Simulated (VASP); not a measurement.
# Al (Fm-3m) in VASP: single point with r2SCAN

Aim: the single point of Al with r2SCAN.

Program: VASP 6.6.1. These are calculated values, not measurements. Logs are shortened: lines on timing, memory, paths and dates and some standing lists are left out, and cuts for length are marked.

**1. The cell of the first run**

The structure is cubic, space group Fm-3m (No. 225). Conventional cell: a = 3.996 Å, b = 3.996 Å, c = 3.996 Å, α = 90.00°, β = 90.00°, γ = 90.00°. Al (site symmetry m-3m) has 12 Al at 2.83 Å within 3.7 Å.

**2. Single point, r2SCAN**

Input file POSCAR:

```
Al
1.0
    0.0000000000      1.9978912396      1.9978912396
    1.9978912396      0.0000000000      1.9978912396
    1.9978912396      1.9978912396      0.0000000000
Al
1
Direct
    0.0000000000      0.0000000000      0.0000000000
```

Input file INCAR.step1:

```
PREC     = Accurate       # precision mode
ENCUT    = 550            # plane-wave cutoff, eV
ISMEAR   = 0              # smearing method
SIGMA    = 0.1            # smearing width, eV
LREAL    = F              # projectors in reciprocal space
LASPH    = T              # aspherical terms in the spheres
NELM     = 120            # most SCF steps
NBANDS   = 8              # bands
GGA      = PE             # functional
ALGO     = Normal         # electronic algorithm
EDIFF    = 1E-5           # SCF threshold, eV
LWAVE    = T              # write WAVECAR
LCHARG   = F              # write CHGCAR
GGA_COMPAT= F
```

Input file INCAR.step2:

```
PREC     = Accurate       # precision mode
ENCUT    = 550            # plane-wave cutoff, eV
EDIFF    = 1E-6           # SCF threshold, eV
ISMEAR   = 0              # smearing method
SIGMA    = 0.1            # smearing width, eV
LREAL    = F              # projectors in reciprocal space
LASPH    = T              # aspherical terms in the spheres
NELM     = 120            # most SCF steps
ALGO     = Normal         # electronic algorithm
ISIF     = 2              # what is computed and relaxed
LWAVE    = F              # write WAVECAR
LCHARG   = F              # write CHGCAR
METAGGA  = R2SCAN         # meta-GGA
LMIXTAU  = T            
NBANDS   = 8              # bands
ISTART   = 1            
GGA_COMPAT= F
```

Input file KPOINTS:

```
regular mesh
0
Gamma
  11 11 11
```

Potentials or basis: VASP PAW PBE potentials, release 64 (Al).

On the command line:

```
cat potpaw_PBE.64/Al/POTCAR > POTCAR
cp INCAR.step1 INCAR
mpirun -np 1 vasp_std > vasp.out
cp INCAR.step2 INCAR
mpirun -np 1 vasp_std > vasp.out
```

OUTCAR:

```text
PREC = Accurate
   ENCUT = 550
   EDIFF = 1E-6
   ISMEAR = 0
   LREAL = F
   LASPH = T
   NELM = 120
   ISIF = 2
   METAGGA = R2SCAN
   ISTART = 1

 ion  position               nearest neighbor table
   1  0.000  0.000  0.000-

  LATTYP: Found a face centered cubic cell.
 ALAT       =     3.9957824792

  Lattice vectors:

 A1 = (   0.0000000000,   1.9978912396,   1.9978912396)
 A2 = (   1.9978912396,   0.0000000000,   1.9978912396)
 A3 = (   1.9978912396,   1.9978912396,   0.0000000000)

Analysis of symmetry for initial positions (statically):
=====================================================================
 Subroutine PRICEL returns:
 Original cell was already a primitive cell.

 Routine SETGRP: Setting up the symmetry group for a
 face centered cubic supercell.

 Subroutine GETGRP returns: Found 48 space group operations
 (whereof 48 operations were pure point group operations)
 out of a pool of 48 trial point group operations.

The static configuration has the point symmetry O_h .

Analysis of symmetry for dynamics (positions and initial velocities):
=====================================================================
 Subroutine PRICEL returns:
 Original cell was already a primitive cell.

 Routine SETGRP: Setting up the symmetry group for a
 face centered cubic supercell.

 Subroutine GETGRP returns: Found 48 space group operations
 (whereof 48 operations were pure point group operations)
 out of a pool of 48 trial point group operations.

The dynamic configuration has the point symmetry O_h .

 Subroutine INISYM returns: Found 48 space group operations
 (whereof 48 operations are pure point group operations),
 and found     1 'primitive' translations

----------------------------------------------------------------------------------------

                                     Primitive cell

  volume of cell :      15.9494

  direct lattice vectors                    reciprocal lattice vectors
     0.000000000  1.997891240  1.997891240    -0.250263873  0.250263873  0.250263873
     1.997891240  0.000000000  1.997891240     0.250263873 -0.250263873  0.250263873
     1.997891240  1.997891240  0.000000000     0.250263873  0.250263873 -0.250263873

  length of vectors
     2.825444887  2.825444887  2.825444887     0.433469744  0.433469744  0.433469744

  position of ions in fractional coordinates (direct lattice)
     0.000000000  0.000000000  0.000000000
[... 72 lines left out ...]
   LSORBIT =      F    spin-orbit coupling
   LASPH  =      T    aspherical Exc in radial PAW
   ENCUT  =  550.0 eV  40.42 Ry    6.36 a.u.   5.40  5.40  5.40*2*pi/ulx,y,z
   NELM   =    120;   NELMIN=  2; NELMDL=  0     # of ELM steps
   EDIFF  = 0.1E-05   stopping-criterion for ELM
   LREAL  =      F    real-space projection
   EDIFFG = 0.1E-04   stopping-criterion for IOM
   NSW    =      0    number of steps for IOM
   IBRION =     -1    ionic relax: 0-MD 1-quasi-New 2-CG
   NFREE  =      0    steps in history (QN), initial steepest desc. (CG)
   ISIF   =      2    stress and relaxation
   ISYM   =      2    0-nonsym 1-usesym 2-fastsym
   POTIM  = 0.5000    time-step for ionic-motion
   TEBEG  =    0.0;   TEEND  =   0.0 temperature during run
   PSTRESS=    0.0 pullay stress
   NELECT =       3.0000    total number of electrons
   NUPDOWN=      -1.0000    fix difference up-down
   EMIN   =  10.00;   EMAX   =-10.00  energy-range for DOS
   EFERMI =   0.00;   METHOD = LEGACY
   ISMEAR =     0;   SIGMA  =   0.10  broadening in eV -4-tet -1-fermi 0-gaus
   EFERMI_NEDOS =   21; number of points for ismear=-14 and -15
   IALGO  =     38    algorithm
   IMIX   =      4    mixing-type and parameters
     AMIX     =   0.40;   BMIX     =  1.00
     AMIX_MAG =   1.60;   BMIX_MAG =  1.00
  volume/ion in A,a.u.               =      15.95       107.63
  Fermi-wavevector in a.u.,A,eV,Ry     =   0.937994  1.772552 11.970852  0.879833
  Thomas-Fermi vector in A             =   2.065161
   LORBIT       =      0    0 simple, 1 ext, 2 COOP (PROOUT), +10 PAW based schemes
   METAGGA = R2SCAN    functional components
   LHFCALC =     F    Hartree Fock is set to
   AEXX    =    0.0000 exact exchange contribution
   IVDW    =     0    specifies the selected vdW correction
   LEPSILON=     F    determine dielectric tensor
   LRPA    =     F    only Hartree local field effects (RPA)
 non-spin polarized calculation
 Gauss-broadening in eV      SIGMA  =   0.10
  energy-cutoff  :      550.00
  volume of cell :       15.95
 maximum number of plane-waves:       487
 NGX is ok and might be reduce to    24

 number of electron       3.0000000 magnetization

 Free energy of the ion-electron system (eV)
  ---------------------------------------------------
  ext. energy  EPLUGINS =         0.00000000
  ---------------------------------------------------
  free energy    TOTEN  =        -6.74558362 eV

  energy without entropy =       -6.74301760  energy(sigma->0) =       -6.74430061

 E-fermi :   8.3687     XC(G=0): -11.0346

 val. band max:        8.3173746999   @ k =  -0.3636   0.3636   0.0000
 cond. band min:       8.4120075080   @ k =   0.4545   0.1818   0.0909
 fundamental gap:      0.0946328081
 Fermi energy:         8.3687107593

 k-point     1 :       0.0000    0.0000    0.0000
  band No.  band energies     occupation
      1      -3.7081      2.00000
      2      21.8924      0.00000
      3      21.8924      0.00000
      4      21.8924      0.00000
      5      24.0700      0.00000
      6      24.0700      0.00000
      7      24.0700      0.00000
      8      25.9838      0.00000
[... 243 lines left out ...]
 k-point    24 :      -0.1818    0.1818    0.0000
  band No.  band energies     occupation
      1      -1.1270      2.00000
      2      12.4510      0.00000
      3      14.2283      0.00000
      4      21.3438      0.00000
      5      23.5142      0.00000
      6      24.4117      0.00000
      7      26.0288      0.00000
      8      26.9555      0.00000

 [... further k-points ...]
[... 5 lines left out ...]
  --------------------------------------------------------------------------------------
  -------------------------------------------------------------------------------------
  Total       -0.0318686     -0.0318686     -0.0318686      0.0000000      0.0000000      0.0000000
  in kB       -3.2013152     -3.2013152     -3.2013152      0.0000000      0.0000000      0.0000000
  external PRESSURE =      -3.2013152 kB  Pullay stress =       0.0000000 kB

 VOLUME and BASIS-vectors are now :
 -----------------------------------------------------------------------------
  energy-cutoff  :      550.00
  volume of cell :       15.95
      direct lattice vectors                 reciprocal lattice vectors
     0.000000000  1.997891240  1.997891240    -0.250263873  0.250263873  0.250263873
     1.997891240  0.000000000  1.997891240     0.250263873 -0.250263873  0.250263873
     1.997891240  1.997891240  0.000000000     0.250263873  0.250263873 -0.250263873

 POSITION                                       TOTAL-FORCE (eV/Angst)
 -----------------------------------------------------------------------------------
      0.00000      0.00000      0.00000        -0.000000     -0.000000      0.000000
 -----------------------------------------------------------------------------------
    total drift:                               -0.000000      0.000000      0.000000

  FREE ENERGIE OF THE ION-ELECTRON SYSTEM (eV)
  ---------------------------------------------------
  free  energy   TOTEN  =        -6.7455836183 eV

  energy  without entropy=       -6.7430176001  energy(sigma->0) =       -6.74430061
```

OUTCAR.step1:

```text
PREC = Accurate
   ENCUT = 550
   ISMEAR = 0
   LREAL = F
   LASPH = T
[... 480 lines left out ...]

 POSITION                                       TOTAL-FORCE (eV/Angst)
 -----------------------------------------------------------------------------------
      0.00000      0.00000      0.00000        -0.000000      0.000000     -0.000000
 -----------------------------------------------------------------------------------
    total drift:                                0.000000     -0.000000      0.000000

  FREE ENERGIE OF THE ION-ELECTRON SYSTEM (eV)
  ---------------------------------------------------
  free  energy   TOTEN  =        -3.7501494053 eV

  energy  without entropy=       -3.7472959143  energy(sigma->0) =       -3.74872266
```

Run time: 22 s. Hardware: 1 thread of Intel Xeon (Emerald Rapids), shared host; peak memory 0.14 GiB.

What came out:

| Property | Result |
| --- | --- |
| Free energy | -6.7456 eV |
| Pressure | -0.3 GPa |
| Band gap on the k mesh | zero (an odd number of electrons rules out a gap without spin polarisation) |

Caveat: the PAW data sets were made with another functional, which shifts forces and pressure a little.

The gap in the log of VASP goes by the Fermi energy; the results here count the filled bands.